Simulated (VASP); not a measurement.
# WS2 (P6_3/mmc) in VASP: single point with PBE

Aim: the single point of WS2 with PBE.

All numbers are computed with VASP 6.6.1; they aren't measurements. Logs are shortened: lines on timing, memory, paths and dates and some standing lists are left out, and cuts for length are marked.

## 1. The cell of the first run

Symmetry: P6_3/mmc, No. 194, hexagonal system. Conventional cell: a = 3.127 Å, b = 3.127 Å, c = 12.165 Å, α = 90.00°, β = 90.00°, γ = 120.00°. Within 3.2 Å of W (site symmetry -6m2) lie 6 S at 2.40 Å and 6 W at 3.13 Å. Within 3.2 Å of S (site symmetry 3m) lie 3 W at 2.40 Å and 7 S at 3.13 to 3.16 Å.

## 2. Single point, PBE

INCAR

```
SYSTEM = WS2
PREC = Accurate
ENCUT = 500
EDIFF = 1E-6
ISMEAR = 0
SIGMA = 0.01
LREAL = .FALSE.
LASPH = .TRUE.
NELM = 120
ALGO = Normal
ISIF = 2
LWAVE = .FALSE.
LCHARG = .FALSE.
GGA = PE
NBANDS = 122
GGA_COMPAT = .FALSE.
```

KPOINTS

```
Automatic mesh
0
G
  2 2 1
  0 0 0
```

POSCAR

```
WS2
1.0
    6.2541663100     -0.0000000550      0.0000000000
   -3.1270831050      5.4162669300      0.0000000000
    0.0000000000      0.0000000000     12.1647637100
W S
8 16
Direct
    0.1666666667      0.3333333333      0.2500000000
    0.3333333333      0.1666666667      0.7500000000
    0.1666666667      0.8333333333      0.2500000000
    0.3333333333      0.6666666667      0.7500000000
    0.6666666667      0.3333333333      0.2500000000
    0.8333333333      0.1666666667      0.7500000000
    0.6666666667      0.8333333333      0.2500000000
    0.8333333333      0.6666666667      0.7500000000
    0.1666666667      0.3333333333      0.6202338813
    0.3333333333      0.1666666667      0.1202338813
    0.1666666667      0.3333333333      0.8797661187
    0.3333333333      0.1666666667      0.3797661187
    0.1666666667      0.8333333333      0.6202338813
    0.3333333333      0.6666666667      0.1202338813
    0.1666666667      0.8333333333      0.8797661187
    0.3333333333      0.6666666667      0.3797661187
    0.6666666667      0.3333333333      0.6202338813
    0.8333333333      0.1666666667      0.1202338813
    0.6666666667      0.3333333333      0.8797661187
    0.8333333333      0.1666666667      0.3797661187
    0.6666666667      0.8333333333      0.6202338813
    0.8333333333      0.6666666667      0.1202338813
    0.6666666667      0.8333333333      0.8797661187
    0.8333333333      0.6666666667      0.3797661187
```

Potentials or basis: VASP PAW PBE potentials, release 64 (W_sv, S).

Launch:

```
cat potpaw_PBE.64/W_sv/POTCAR potpaw_PBE.64/S/POTCAR > POTCAR
mpirun -np 1 vasp_std > vasp.out
```

OUTCAR:

```text
SYSTEM = WS2
   PREC = Accurate
   ENCUT = 500
   EDIFF = 1E-6
   ISMEAR = 0
   LREAL = .FALSE.
   LASPH = .TRUE.
   NELM = 120
   ISIF = 2
   GGA = PE

 ion  position               nearest neighbor table
   1  0.167  0.333  0.250-  10 2.40  12 2.40  14 2.40  16 2.40  18 2.40  20 2.40   3 3.13   3 3.13
                             7 3.13   7 3.13   5 3.13   5 3.13
   2  0.333  0.167  0.750-   9 2.40  11 2.40  13 2.40  15 2.40  17 2.40  19 2.40   4 3.13   4 3.13
                             8 3.13   8 3.13   6 3.13   6 3.13
   3  0.167  0.833  0.250-  14 2.40  16 2.40  10 2.40  12 2.40  22 2.40  24 2.40   1 3.13   1 3.13
                             5 3.13   5 3.13   7 3.13   7 3.13
   4  0.333  0.667  0.750-  13 2.40  15 2.40   9 2.40  11 2.40  21 2.40  23 2.40   2 3.13   2 3.13
                             6 3.13   6 3.13   8 3.13   8 3.13
   5  0.667  0.333  0.250-  18 2.40  20 2.40  22 2.40  24 2.40  10 2.40  12 2.40   7 3.13   7 3.13
                             3 3.13   3 3.13   1 3.13   1 3.13
   6  0.833  0.167  0.750-  17 2.40  19 2.40  21 2.40  23 2.40   9 2.40  11 2.40   8 3.13   8 3.13
                             4 3.13   4 3.13   2 3.13   2 3.13
   7  0.667  0.833  0.250-  22 2.40  24 2.40  18 2.40  20 2.40  14 2.40  16 2.40   5 3.13   5 3.13
                             1 3.13   1 3.13   3 3.13   3 3.13
   8  0.833  0.667  0.750-  21 2.40  23 2.40  17 2.40  19 2.40  13 2.40  15 2.40   6 3.13   6 3.13
                             2 3.13   2 3.13   4 3.13   4 3.13
   9  0.167  0.333  0.620-   2 2.40   4 2.40   6 2.40
  10  0.333  0.167  0.120-   1 2.40   3 2.40   5 2.40
  11  0.167  0.333  0.880-   2 2.40   4 2.40   6 2.40
  12  0.333  0.167  0.380-   1 2.40   3 2.40   5 2.40
  13  0.167  0.833  0.620-   4 2.40   2 2.40   8 2.40
  14  0.333  0.667  0.120-   3 2.40   1 2.40   7 2.40
[... 8 lines left out ...]
  23  0.667  0.833  0.880-   8 2.40   6 2.40   4 2.40
  24  0.833  0.667  0.380-   7 2.40   5 2.40   3 2.40

  LATTYP: Found a hexagonal cell.
 ALAT       =     6.2541663100
 C/A-ratio  =     1.9450655942

  Lattice vectors:

 A1 = (   6.2541663100,  -0.0000000550,   0.0000000000)
 A2 = (  -3.1270831050,   5.4162669300,   0.0000000000)
 A3 = (   0.0000000000,   0.0000000000,  12.1647637100)

Analysis of symmetry for initial positions (statically):
=====================================================================
 Subroutine PRICEL returns following result:

  LATTYP: Found a hexagonal cell.
 ALAT       =     3.1270831550
 C/A-ratio  =     3.8901311884

  Lattice vectors:

 A1 = (   3.1270831550,  -0.0000000275,   0.0000000000)
 A2 = (  -1.5635415525,   2.7081334650,   0.0000000000)
 A3 = (   0.0000000000,   0.0000000000,  12.1647637100)

   4 primitive cells build up your supercell.

 Routine SETGRP: Setting up the symmetry group for a
 hexagonal supercell.

 Subroutine GETGRP returns: Found 24 space group operations
 (whereof 12 operations were pure point group operations)
 out of a pool of 24 trial point group operations.

The static configuration has the point symmetry D_3d.
 The point group associated with its full space group is D_6h.

Analysis of symmetry for dynamics (positions and initial velocities):
=====================================================================
 Subroutine PRICEL returns following result:

  LATTYP: Found a hexagonal cell.
 ALAT       =     3.1270831550
 C/A-ratio  =     3.8901311884

  Lattice vectors:

 A1 = (   3.1270831550,  -0.0000000275,   0.0000000000)
 A2 = (  -1.5635415525,   2.7081334650,   0.0000000000)
 A3 = (   0.0000000000,   0.0000000000,  12.1647637100)

   4 primitive cells build up your supercell.

 Routine SETGRP: Setting up the symmetry group for a
 hexagonal supercell.

 Subroutine GETGRP returns: Found 24 space group operations
 (whereof 12 operations were pure point group operations)
 out of a pool of 24 trial point group operations.

The dynamic configuration has the point symmetry D_3d.
 The point group associated with its full space group is D_6h.

 Subroutine INISYM returns: Found 24 space group operations
 (whereof 12 operations are pure point group operations),
 and found     4 'primitive' translations

----------------------------------------------------------------------------------------

                                     Primitive cell

  volume of cell :     103.0180

  direct lattice vectors                    reciprocal lattice vectors
     3.127083155 -0.000000028  0.000000000     0.319786829  0.184629008  0.000000000
    -1.563541553  2.708133465  0.000000000     0.000000003  0.369258021  0.000000000
     0.000000000  0.000000000 12.164763710     0.000000000  0.000000000  0.082204638

  length of vectors
     3.127083155  3.127083154 12.164763710     0.369258021  0.369258021  0.082204638

  position of ions in fractional coordinates (direct lattice)
     0.333333333  0.666666667  0.250000000
     0.666666667  0.333333333  0.750000000
     0.333333333  0.666666667  0.620233881
     0.666666667  0.333333333  0.120233881
     0.333333333  0.666666667  0.879766119
     0.666666667  0.333333333  0.379766119

  ion indices of the primitive-cell ions
   primitive index   ion index
                 1           1
                 2           2
                 3           9
                 4          10
                 5          11
                 6          12

----------------------------------------------------------------------------------------

 KPOINTS: Automatic mesh

Automatic generation of k-mesh.
 Grid dimensions read from file:
 generate k-points for:    2    2    1

 Generating k-lattice:

  Cartesian coordinates                     Fractional coordinates (reciprocal lattice)
     0.079946707  0.046157252  0.000000000     0.500000000  0.000000000  0.000000000
     0.000000001  0.092314505  0.000000000     0.000000000  0.500000000  0.000000000
     0.000000000  0.000000000  0.082204638     0.000000000  0.000000000  1.000000000

  Length of vectors
     0.092314505  0.092314505  0.082204638

  Shift w.r.t. Gamma in fractional coordinates (k-lattice)
     0.000000000  0.000000000  0.000000000

 Subroutine IBZKPT returns following result:
 ===========================================

 Found      2 irreducible k-points:

 Following reciprocal coordinates:
            Coordinates               Weight
  0.000000  0.000000  0.000000      1.000000
  0.500000  0.000000  0.000000      3.000000
   k-points           NKPTS =      2   k-points in BZ     NKDIM =      2   number of bands    NBANDS=    122
   number of dos      NEDOS =    301   number of ions     NIONS =     24
   total plane-waves  NPLWV = 207360
   dimension x,y,z NGX =    48 NGY =   48 NGZ =   90
   dimension x,y,z NGXF=    96 NGYF=   96 NGZF=  180
   ions per type =               8  16
   NGX,Y,Z   is equivalent  to a cutoff of  12.76, 12.76, 12.30 a.u.
   NGXF,Y,Z  is equivalent  to a cutoff of  25.52, 25.52, 24.60 a.u.
 SYSTEM =  WS2
   PREC   = accura    normal or accurate (medium, high low for compatibility)
   ISTART =      0    job   : 0-new  1-cont  2-samecut
   ICHARG =      2    charge: 1-file 2-atom 10-const
   ISPIN  =      1    spin polarized calculation?
   LNONCOLLINEAR =      F non collinear calculations
   LSORBIT =      F    spin-orbit coupling
   LASPH  =      T    aspherical Exc in radial PAW
   ENCUT  =  500.0 eV  36.75 Ry    6.06 a.u.  11.40 11.40 22.18*2*pi/ulx,y,z
   NELM   =    120;   NELMIN=  2; NELMDL= -5     # of ELM steps
   EDIFF  = 0.1E-05   stopping-criterion for ELM
   LREAL  =      F    real-space projection
   EDIFFG = 0.1E-04   stopping-criterion for IOM
   NSW    =      0    number of steps for IOM
   IBRION =     -1    ionic relax: 0-MD 1-quasi-New 2-CG
   NFREE  =      0    steps in history (QN), initial steepest desc. (CG)
   ISIF   =      2    stress and relaxation
   ISYM   =      2    0-nonsym 1-usesym 2-fastsym
   POTIM  = 0.5000    time-step for ionic-motion
   TEBEG  =    0.0;   TEEND  =   0.0 temperature during run
   PSTRESS=    0.0 pullay stress
   NELECT =     208.0000    total number of electrons
   NUPDOWN=      -1.0000    fix difference up-down
   EMIN   =  10.00;   EMAX   =-10.00  energy-range for DOS
   EFERMI =   0.00;   METHOD = LEGACY
   ISMEAR =     0;   SIGMA  =   0.01  broadening in eV -4-tet -1-fermi 0-gaus
   EFERMI_NEDOS =   21; number of points for ismear=-14 and -15
   IALGO  =     38    algorithm
   IMIX   =      4    mixing-type and parameters
     AMIX     =   0.40;   BMIX     =  1.00
     AMIX_MAG =   1.60;   BMIX_MAG =  1.00
  volume/ion in A,a.u.               =      17.17       115.87
  Fermi-wavevector in a.u.,A,eV,Ry     =   1.303482  2.463223 23.117171  1.699064
  Thomas-Fermi vector in A             =   2.434481
   LORBIT       =      0    0 simple, 1 ext, 2 COOP (PROOUT), +10 PAW based schemes
   GGA     = PE    functional components
   LHFCALC =     F    Hartree Fock is set to
   AEXX    =    0.0000 exact exchange contribution
   IVDW    =     0    specifies the selected vdW correction
   LEPSILON=     F    determine dielectric tensor
   LRPA    =     F    only Hartree local field effects (RPA)
 non-spin polarized calculation
 Gauss-broadening in eV      SIGMA  =   0.01
  energy-cutoff  :      500.00
  volume of cell :      412.07
 maximum number of plane-waves:     10497
 NGX is ok and might be reduce to    48

 number of electron     208.0000005 magnetization

 Free energy of the ion-electron system (eV)
  ---------------------------------------------------
  ext. energy  EPLUGINS =         0.00000000
  ---------------------------------------------------
  free energy    TOTEN  =      -188.78326277 eV

  energy without entropy =     -188.78326277  energy(sigma->0) =     -188.78326277

 E-fermi :   8.1190     XC(G=0): -11.1522

 val. band max:        7.8745478723   @ k =   0.0000   0.0000   0.0000
 cond. band min:       9.2031535460   @ k =   0.5000   0.0000   0.0000
 fundamental gap:      1.3286056737
 Fermi energy:         8.1190148581

 k-point     1 :       0.0000    0.0000    0.0000
  band No.  band energies     occupation
      1     -66.6663      2.00000
      2     -66.6663      2.00000
      3     -66.6447      2.00000
      4     -66.6447      2.00000
      5     -66.6447      2.00000
      6     -66.6447      2.00000
[... 108 lines left out ...]
    115      10.4022      0.00000
    116      10.4023      0.00000

 k-point     2 :       0.5000    0.0000    0.0000
  band No.  band energies     occupation
      1     -66.6555      2.00000
      2     -66.6555      2.00000
      3     -66.6555      2.00000
      4     -66.6555      2.00000
      5     -66.6447      2.00000
      6     -66.6447      2.00000
[... 108 lines left out ...]
    115      10.1523      0.00000
    116      10.1523      0.00000
 [bands above 116 left out]

------------------------ aborting loop because EDIFF is reached ----------------------------------------

  FORCE on cell =-STRESS in cart. coord.  units (eV):
  Direction    XX          YY          ZZ          XY          YZ          ZX
  --------------------------------------------------------------------------------------
  -------------------------------------------------------------------------------------
  Total       18.1870720     18.1870720     13.8234464      0.0000000     -0.0000000      0.0000000
  in kB       70.7131539     70.7131538     53.7469413      0.0000000     -0.0000000      0.0000000
  external PRESSURE =      65.0577497 kB  Pullay stress =       0.0000000 kB

 VOLUME and BASIS-vectors are now :
 -----------------------------------------------------------------------------
  energy-cutoff  :      500.00
  volume of cell :      412.07
      direct lattice vectors                 reciprocal lattice vectors
     6.254166310 -0.000000055  0.000000000     0.159893414  0.092314504  0.000000000
    -3.127083105  5.416266930  0.000000000     0.000000002  0.184629011  0.000000000
     0.000000000  0.000000000 12.164763710     0.000000000  0.000000000  0.082204638

 POSITION                                       TOTAL-FORCE (eV/Angst)
 -----------------------------------------------------------------------------------
      0.00000      1.80542      3.04119         0.000000      0.000000     -0.000000
      1.56354      0.90271      9.12357        -0.000000     -0.000000     -0.000000
     -1.56354      4.51356      3.04119         0.000000      0.000000     -0.000000
      0.00000      3.61084      9.12357        -0.000000     -0.000000     -0.000000
      3.12708      1.80542      3.04119         0.000000      0.000000     -0.000000
      4.69062      0.90271      9.12357        -0.000000     -0.000000     -0.000000
[... 16 lines left out ...]
      1.56354      4.51356     10.70215        -0.000000      0.000000      0.003161
      3.12708      3.61084      4.61977         0.000000      0.000000      0.003161
 -----------------------------------------------------------------------------------
    total drift:                               -0.000001      0.000000      0.000000

  FREE ENERGIE OF THE ION-ELECTRON SYSTEM (eV)
  ---------------------------------------------------
  free  energy   TOTEN  =      -188.7832627729 eV

  energy  without entropy=     -188.7832627729  energy(sigma->0) =     -188.78326277
```

It took 3.2 min on 1 thread of Intel Xeon (Emerald Rapids), shared host; peak memory 0.47 GiB.

Results:

| Quantity | Value |
| --- | --- |
| Free energy | -188.7833 eV |
| Pressure | 6.5 GPa |
| Largest force | 0.003 eV/Å |
| Band gap on the k mesh | 1.33 eV |

Forces on the atoms (eV/Å):
```
W    0.000  0.000  0.000
W    0.000  0.000  0.000
W    0.000  0.000  0.000
W    0.000  0.000  0.000
W    0.000  0.000  0.000
W    0.000  0.000  0.000
W    0.000  0.000  0.000
W    0.000  0.000  0.000
S    0.000  0.000 -0.003
S    0.000  0.000 -0.003
S    0.000  0.000  0.003
S    0.000  0.000  0.003
S    0.000  0.000 -0.003
S    0.000  0.000 -0.003
S    0.000  0.000  0.003
S    0.000  0.000  0.003
S    0.000  0.000 -0.003
S    0.000  0.000 -0.003
S    0.000  0.000  0.003
S    0.000  0.000  0.003
S    0.000  0.000 -0.003
S    0.000  0.000 -0.003
S    0.000  0.000  0.003
S    0.000  0.000  0.003
```

Caveat: the k points lie up to 0.58 Å⁻¹ apart; spin-orbit coupling is left out, which moves the levels of the heavy elements; this functional lacks dispersion, which binds layers or chains, so the pressure and a relaxed spacing across them are unreliable.
